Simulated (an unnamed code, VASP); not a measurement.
# Ba3AlB in VASP and in the unnamed code

```
Al B Ba
1.0
     5.35527    0.00000    0.00000
     0.00000    5.35527    0.00000
     0.00000    0.00000    5.35527
Al B Ba
1 1 3
Direct
  0.00000 0.00000 0.00000
  0.50000 0.50000 0.50000
  0.50000 0.50000 0.00000
  0.50000 0.00000 0.50000
  0.00000 0.50000 0.50000
```

Alike in both runs: task relaxation of cell and atoms; functional PBE; k mesh 6 × 6 × 6; occupations fermi-dirac, width 0.05 eV; no spin polarisation.

|  | VASP | unnamed code |
| --- | --- | --- |
| version | VASP 6.6.1 | unnamed code |
| potentials or method | VASP PAW PBE potentials, release 64 (Al, B, Ba_sv) | PAW with the unnamed code's default frozen-core files, scalar-relativistic |
| plane-wave cutoff (eV) | 600 | 420 |
| valence electrons in the cell | 36 | 36 |

The unnamed code gave:

- relaxed volume (Å³/atom): 39.28
- relaxed length of the cell vector where the two differ most in proportion (Å): 5.813

**Question.** Estimate VASP's values.

**Answer.** Relaxed volume (Å³/atom): 40.05; relaxed length of the cell vector where the two differ most in proportion (Å): 5.850.

Neither program's run includes spin-orbit coupling. Noted on VASP's run: the volume moved by over 15 %.

Cost of the runs:

|  | VASP | unnamed code |
| --- | --- | --- |
| wall time | not given | 34 s |
| run on | 1 core | 2 threads |
| processor | Intel Xeon Platinum 8488C (Sapphire Rapids) | Intel Xeon at 2.7 GHz |
| launch command | `mpirun -np 1 vasp_std > vasp.out` | `dft run input.yaml --threads 2 --pin off --max-ram 5120MiB --backend cpu --events-out ev --progress --plain --runs-dir out` |

Each run was timed once on a host shared with other jobs, which can slow it. The unnamed code's time covers its whole relaxation, of 8 steps. The unnamed code was a development build.
